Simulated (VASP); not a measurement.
# Si4C3 (C2/m) in VASP: single point with PBE

Aim: the single point of Si4C3 with PBE.

Everything below comes from runs of VASP 6.6.1. Logs are shortened: lines on timing, memory, paths and dates and some standing lists are left out, and cuts for length are marked.

### Step 1. The cell of the first run

It takes space group C2/m (No. 12, monoclinic). The conventional cell has a = 10.654 Å, b = 2.861 Å, c = 5.231 Å, α = 90.00°, β = 112.75°, γ = 90.00°. Si (site symmetry m) has 3 C at 1.91 to 2.45 Å and 1 Si at 2.32 Å within 2.5 Å. Si (site symmetry m) has 5 C at 1.98 to 2.14 Å within 2.6 Å. Within 2.5 Å of C (site symmetry m) lie 5 Si at 1.91 to 2.14 Å. C (site symmetry 2/m) has 6 Si at 2.01 to 2.45 Å within 2.7 Å.

The cell was generated, and may not be a known phase.

### Step 2. Single point, PBE

INCAR reads:

```
PREC = Accurate
ENCUT = 600
EDIFF = 1E-6
ISMEAR = 0
SIGMA = 0.2
LREAL = F
LASPH = T
NELM = 120
ALGO = Normal
ISIF = 2
LWAVE = F
LCHARG = F
GGA = PE
NBANDS = 23
GGA_COMPAT = F
```

KPOINTS reads:

```
regular mesh
0
Gamma
  5 5 4
```

POSCAR reads:

```
Si4C3
1.0
    5.3225580300     -1.4305456906      0.2115369711
    5.3225580300      1.4305456906      0.2115369711
   -2.2129418504      0.0000000000      4.7403986949
Si C
4 3
Direct
    0.6104278177      0.6104278177      1.0075222067
    0.3895721823      0.3895721823     -0.0075222067
    0.1407699192      0.1407699192      0.5620371434
    0.8592300808      0.8592300808      0.4379628566
    0.7990150106      0.7990150106      0.7511225470
    0.2009849894      0.2009849894      0.2488774530
    0.5000000000      0.5000000000      0.5000000000
```

Potentials or basis: VASP PAW PBE potentials, release 64 (Si, C).

Started as:

```console
$ cat potpaw_PBE.64/Si/POTCAR potpaw_PBE.64/C/POTCAR > POTCAR
$ mpirun -np 1 vasp_std > vasp.out
```

OUTCAR:

```text
PREC = Accurate
   ENCUT = 600
   EDIFF = 1E-6
   ISMEAR = 0
   LREAL = F
   LASPH = T
   NELM = 120
   ISIF = 2
   GGA = PE

 ion  position               nearest neighbor table
   1  0.610  0.610  0.008-   6 1.91   6 1.91   2 2.32   7 2.45   4 2.74   3 2.86   3 2.86   3 3.14
                             3 3.14
   2  0.390  0.390  0.992-   5 1.91   5 1.91   1 2.32   7 2.45   3 2.74   4 2.86   4 2.86   4 3.14
                             4 3.14
   3  0.141  0.141  0.562-   6 1.98   7 2.01   7 2.01   5 2.14   5 2.14   2 2.74   4 2.81   1 2.86
                             1 2.86   4 3.01   4 3.01   1 3.14   1 3.14
   4  0.859  0.859  0.438-   5 1.98   7 2.01   7 2.01   6 2.14   6 2.14   1 2.74   3 2.81   2 2.86
                             2 2.86   3 3.01   3 3.01   2 3.14   2 3.14
   5  0.799  0.799  0.751-   2 1.91   2 1.91   4 1.98   3 2.14   3 2.14
   6  0.201  0.201  0.249-   1 1.91   1 1.91   3 1.98   4 2.14   4 2.14
   7  0.500  0.500  0.500-   3 2.01   3 2.01   4 2.01   4 2.01   1 2.45   2 2.45

  LATTYP: Found a base centered monoclinic cell.
 ALAT       =    10.6535199578
 B/A-ratio  =     0.2685583162
 C/A-ratio  =     0.4910574518
 COS(beta)  =    -0.3866861527

  Lattice vectors:

 A1 = (   5.3225580300,  -1.4305456906,   0.2115369711)
 A2 = (   5.3225580300,   1.4305456906,   0.2115369711)
 A3 = (  -2.2129418504,   0.0000000000,   4.7403986949)

Analysis of symmetry for initial positions (statically):
=====================================================================
 Subroutine PRICEL returns:
 Original cell was already a primitive cell.

 Routine SETGRP: Setting up the symmetry group for a
 base centered monoclinic supercell.

 Subroutine GETGRP returns: Found  4 space group operations
 (whereof  4 operations were pure point group operations)
 out of a pool of  4 trial point group operations.

The static configuration has the point symmetry C_2h.

Analysis of symmetry for dynamics (positions and initial velocities):
=====================================================================
 Subroutine PRICEL returns:
 Original cell was already a primitive cell.

 Routine SETGRP: Setting up the symmetry group for a
 base centered monoclinic supercell.

 Subroutine GETGRP returns: Found  4 space group operations
 (whereof  4 operations were pure point group operations)
 out of a pool of  4 trial point group operations.

The dynamic configuration has the point symmetry C_2h.

 Subroutine INISYM returns: Found  4 space group operations
 (whereof  4 operations are pure point group operations),
 and found     1 'primitive' translations

----------------------------------------------------------------------------------------

                                     Primitive cell

  volume of cell :      73.5277

  direct lattice vectors                    reciprocal lattice vectors
     5.322558030 -1.430545691  0.211536971     0.092228648 -0.349516973  0.043054740
     5.322558030  1.430545691  0.211536971     0.092228648  0.349516973  0.043054740
    -2.212941850  0.000000000  4.740398695    -0.008231278  0.000000000  0.207110145

  length of vectors
     5.515508394  5.515508394  5.231490363     0.364035642  0.364035642  0.207273650

  position of ions in fractional coordinates (direct lattice)
     0.610427818  0.610427818  0.007522207
     0.389572182  0.389572182  0.992477793
     0.140769919  0.140769919  0.562037143
     0.859230081  0.859230081  0.437962857
     0.799015011  0.799015011  0.751122547
     0.200984989  0.200984989  0.248877453
     0.500000000  0.500000000  0.500000000

  ion indices of the primitive-cell ions
   primitive index   ion index
                 1           1
                 2           2
                 3           3
                 4           4
                 5           5
                 6           6
                 7           7

----------------------------------------------------------------------------------------

 KPOINTS: regular mesh

Automatic generation of k-mesh.
 Grid dimensions read from file:
 generate k-points for:    5    5    4

 Generating k-lattice:

  Cartesian coordinates                     Fractional coordinates (reciprocal lattice)
     0.018445730 -0.069903395  0.008610948     0.200000000 -0.000000000  0.000000000
     0.018445730  0.069903395  0.008610948    -0.000000000  0.200000000  0.000000000
    -0.002057819  0.000000000  0.051777536     0.000000000  0.000000000  0.250000000

  Length of vectors
     0.072807128  0.072807128  0.051818413

  Shift w.r.t. Gamma in fractional coordinates (k-lattice)
     0.000000000  0.000000000  0.000000000

 Subroutine IBZKPT returns following result:
 ===========================================

 Found     33 irreducible k-points:

 Following reciprocal coordinates:
            Coordinates               Weight
  0.000000  0.000000  0.000000      1.000000
  0.200000  0.000000 -0.000000      4.000000
  0.400000  0.000000 -0.000000      4.000000
  0.200000  0.200000 -0.000000      2.000000
  0.400000  0.200000 -0.000000      4.000000
 -0.400000  0.200000  0.000000      4.000000
[... 16 lines left out ...]
 -0.200000 -0.400000  0.250000      4.000000
 -0.200000 -0.200000  0.250000      2.000000
 [... further k-points ...]
   k-points           NKPTS =     33   k-points in BZ     NKDIM =     33   number of bands    NBANDS=     23
   number of dos      NEDOS =    301   number of ions     NIONS =      7
   total plane-waves  NPLWV =  96768
   dimension x,y,z NGX =    48 NGY =   48 NGZ =   42
   dimension x,y,z NGXF=    96 NGYF=   96 NGZF=   84
   ions per type =               4   3
   NGX,Y,Z   is equivalent  to a cutoff of  14.47, 14.47, 13.35 a.u.
   NGXF,Y,Z  is equivalent  to a cutoff of  28.94, 28.94, 26.69 a.u.
 SYSTEM =  unknown system
   PREC   = accura    normal or accurate (medium, high low for compatibility)
   ISTART =      0    job   : 0-new  1-cont  2-samecut
   ICHARG =      2    charge: 1-file 2-atom 10-const
   ISPIN  =      1    spin polarized calculation?
   LNONCOLLINEAR =      F non collinear calculations
   LSORBIT =      F    spin-orbit coupling
   LASPH  =      T    aspherical Exc in radial PAW
   ENCUT  =  600.0 eV  44.10 Ry    6.64 a.u.  11.02 11.02 10.45*2*pi/ulx,y,z
   NELM   =    120;   NELMIN=  2; NELMDL= -5     # of ELM steps
   EDIFF  = 0.1E-05   stopping-criterion for ELM
   LREAL  =      F    real-space projection
   EDIFFG = 0.1E-04   stopping-criterion for IOM
   NSW    =      0    number of steps for IOM
   IBRION =     -1    ionic relax: 0-MD 1-quasi-New 2-CG
   NFREE  =      0    steps in history (QN), initial steepest desc. (CG)
   ISIF   =      2    stress and relaxation
   ISYM   =      2    0-nonsym 1-usesym 2-fastsym
   POTIM  = 0.5000    time-step for ionic-motion
   TEBEG  =    0.0;   TEEND  =   0.0 temperature during run
   PSTRESS=    0.0 pullay stress
   NELECT =      28.0000    total number of electrons
   NUPDOWN=      -1.0000    fix difference up-down
   EMIN   =  10.00;   EMAX   =-10.00  energy-range for DOS
   EFERMI =   0.00;   METHOD = LEGACY
   ISMEAR =     0;   SIGMA  =   0.20  broadening in eV -4-tet -1-fermi 0-gaus
   EFERMI_NEDOS =   21; number of points for ismear=-14 and -15
   IALGO  =     38    algorithm
   IMIX   =      4    mixing-type and parameters
     AMIX     =   0.40;   BMIX     =  1.00
     AMIX_MAG =   1.60;   BMIX_MAG =  1.00
  volume/ion in A,a.u.               =      10.50        70.88
  Fermi-wavevector in a.u.,A,eV,Ry     =   1.186617  2.242381 19.157820  1.408060
  Thomas-Fermi vector in A             =   2.322786
   LORBIT       =      0    0 simple, 1 ext, 2 COOP (PROOUT), +10 PAW based schemes
   GGA     = PE    functional components
   LHFCALC =     F    Hartree Fock is set to
   AEXX    =    0.0000 exact exchange contribution
   IVDW    =     0    specifies the selected vdW correction
   LEPSILON=     F    determine dielectric tensor
   LRPA    =     F    only Hartree local field effects (RPA)
 non-spin polarized calculation
 Gauss-broadening in eV      SIGMA  =   0.20
  energy-cutoff  :      600.00
  volume of cell :       73.53
 maximum number of plane-waves:      2468
 NGX is ok and might be reduce to    48

 number of electron      28.0000000 magnetization

 Free energy of the ion-electron system (eV)
  ---------------------------------------------------
  ext. energy  EPLUGINS =         0.00000000
  ---------------------------------------------------
  free energy    TOTEN  =       -44.47541509 eV

  energy without entropy =      -44.45370156  energy(sigma->0) =      -44.46455833

 E-fermi :  10.3369     XC(G=0): -11.6740

 val. band max:       10.2621675879   @ k =   0.4000   0.0000  -0.0000
 cond. band min:      10.3843340171   @ k =  -0.2000   0.4000   0.2500
 fundamental gap:      0.1221664292
 Fermi energy:        10.3369060170

 k-point     1 :       0.0000    0.0000    0.0000
  band No.  band energies     occupation
      1      -6.7870      2.00000
      2      -2.9687      2.00000
      3      -2.8257      2.00000
      4      -0.3126      2.00000
      5      -0.0445      2.00000
      6       2.3761      2.00000
[... 15 lines left out ...]
     22      16.7529      0.00000
     23      16.8397      0.00000

 k-point     2 :       0.2000    0.0000   -0.0000
  band No.  band energies     occupation
      1      -6.1004      2.00000
      2      -2.5460      2.00000
      3      -2.4390      2.00000
      4       0.3335      2.00000
      5       0.9040      2.00000
      6       2.7061      2.00000
[... 15 lines left out ...]
     22      16.8187      0.00000
     23      17.6179      0.00000

 k-point     3 :       0.4000    0.0000   -0.0000
  band No.  band energies     occupation
      1      -4.1076      2.00000
      2      -1.6818      2.00000
      3      -1.4705      2.00000
      4       0.5192      2.00000
      5       1.6856      2.00000
      6       2.3707      2.00000
[... 15 lines left out ...]
     22      17.1009      0.00000
     23      17.8641      0.00000

 k-point     4 :       0.2000    0.2000   -0.0000
  band No.  band energies     occupation
      1      -6.5964      2.00000
      2      -3.5846      2.00000
      3      -3.1187      2.00000
      4      -0.1000      2.00000
      5       0.6832      2.00000
      6       2.2481      2.00000
[... 15 lines left out ...]
     22      17.0067      0.00000
     23      17.4595      0.00000

 k-point     5 :       0.4000    0.2000   -0.0000
  band No.  band energies     occupation
      1      -5.7385      2.00000
      2      -3.5637      2.00000
      3      -2.6979      2.00000
      4       0.7717      2.00000
      5       1.5816      2.00000
      6       3.1388      2.00000
[... 15 lines left out ...]
     22      17.4896      0.00000
     23      17.8080      0.00000

 k-point     6 :      -0.4000    0.2000    0.0000
  band No.  band energies     occupation
      1      -3.6567      2.00000
      2      -2.3362      2.00000
      3      -1.8659      2.00000
      4       0.1762      2.00000
      5       2.3869      2.00000
      6       2.6083      2.00000
[... 15 lines left out ...]
     22      17.2755      0.00000
     23      17.6367      0.00000

 k-point     7 :      -0.2000    0.2000    0.0000
  band No.  band energies     occupation
      1      -4.2846      2.00000
      2      -1.5120      2.00000
      3      -1.0442      2.00000
      4       0.8882      2.00000
      5       1.5213      2.00000
      6       2.1838      2.00000
[... 353 lines left out ...]
     22      17.2862      0.00000
     23      17.9799      0.00000

 k-point    21 :      -0.2000    0.4000    0.2500
  band No.  band energies     occupation
      1      -3.6539      2.00000
      2      -2.1467      2.00000
      3      -1.7141      2.00000
      4       0.0703      2.00000
      5       1.7207      2.00000
      6       1.7713      2.00000
[... 15 lines left out ...]
     22      16.3243      0.00000
     23      17.0848      0.00000

 k-point    22 :      -0.4000   -0.4000    0.2500
  band No.  band energies     occupation
      1      -6.1005      2.00000
      2      -4.2610      2.00000
      3      -3.7003      2.00000
      4      -0.5926      2.00000
      5       1.7403      2.00000
      6       3.1613      2.00000
[... 15 lines left out ...]
     22      16.8670      0.00000
     23      17.4642      0.00000

 k-point    23 :      -0.2000   -0.4000    0.2500
  band No.  band energies     occupation
      1      -5.6928      2.00000
      2      -3.2827      2.00000
      3      -2.9152      2.00000
      4      -0.2421      2.00000
      5       2.3072      2.00000
      6       2.7398      2.00000
[... 15 lines left out ...]
     22      17.1079      0.00000
     23      17.5595      0.00000

 k-point    24 :      -0.2000   -0.2000    0.2500
  band No.  band energies     occupation
      1      -6.4725      2.00000
      2      -3.5935      2.00000
      3      -3.3184      2.00000
      4      -0.8305      2.00000
      5       1.0621      2.00000
      6       2.2751      2.00000
[... 15 lines left out ...]
     22      16.8312      0.00000
     23      16.8518      0.00000

 [... further k-points ...]
[... 5 lines left out ...]
  --------------------------------------------------------------------------------------
  -------------------------------------------------------------------------------------
  Total        0.0328195     -0.0910613      0.0387158      0.0000000      0.0000000     -0.0100701
  in kB        0.7151409     -1.9842370      0.8436212      0.0000000      0.0000000     -0.2194293
  external PRESSURE =      -0.1418250 kB  Pullay stress =       0.0000000 kB

 VOLUME and BASIS-vectors are now :
 -----------------------------------------------------------------------------
  energy-cutoff  :      600.00
  volume of cell :       73.53
      direct lattice vectors                 reciprocal lattice vectors
     5.322558030 -1.430545691  0.211536971     0.092228648 -0.349516973  0.043054740
     5.322558030  1.430545691  0.211536971     0.092228648  0.349516973  0.043054740
    -2.212941850  0.000000000  4.740398695    -0.008231278  0.000000000  0.207110145

 POSITION                                       TOTAL-FORCE (eV/Angst)
 -----------------------------------------------------------------------------------
      6.48143      0.00000      0.29391        -0.001828      0.000000      0.012235
      1.95075      0.00000      4.86956         0.001828      0.000000     -0.012235
      0.25476      0.00000      2.72384         0.002510      0.000000     -0.010129
      8.17742      0.00000      2.43964        -0.002510      0.000000      0.010129
      6.84342      0.00000      3.89866        -0.001195      0.000000      0.023785
      1.58876      0.00000      1.26481         0.001195      0.000000     -0.023785
      4.21609      0.00000      2.58174         0.000000      0.000000      0.000000
 -----------------------------------------------------------------------------------
    total drift:                                0.000000     -0.000000     -0.000000

  FREE ENERGIE OF THE ION-ELECTRON SYSTEM (eV)
  ---------------------------------------------------
  free  energy   TOTEN  =       -44.4754150907 eV

  energy  without entropy=      -44.4537015602  energy(sigma->0) =      -44.46455833
```

Wall time 1.7 min (1 thread of Intel Xeon 8481C, shared host); peak memory 0.29 GiB.

Results:

```
Free energy            : -44.4754 eV
Pressure               : 0.0 GPa
Largest force          : 0.024 eV/Å
Band gap on the k mesh : zero (bands 14 and 15 overlap by 2.05 eV)
```

Forces in eV/Å, atoms in the order of the input:
```
Si  -0.002  0.000  0.012
Si   0.002  0.000 -0.012
Si   0.003  0.000 -0.010
Si  -0.003  0.000  0.010
C   -0.001  0.000  0.024
C    0.001  0.000 -0.024
C    0.000  0.000  0.000
```

Stress tensor (GPa, compression positive):
```
 0.07  0.00 -0.02
 0.00 -0.20  0.00
-0.02  0.00  0.08
```

Caveat: the k points lie up to 0.46 Å⁻¹ apart, too coarse for converged energies and pressures of a metal.

The gap in the log of VASP goes by the Fermi energy; the results here count the filled bands.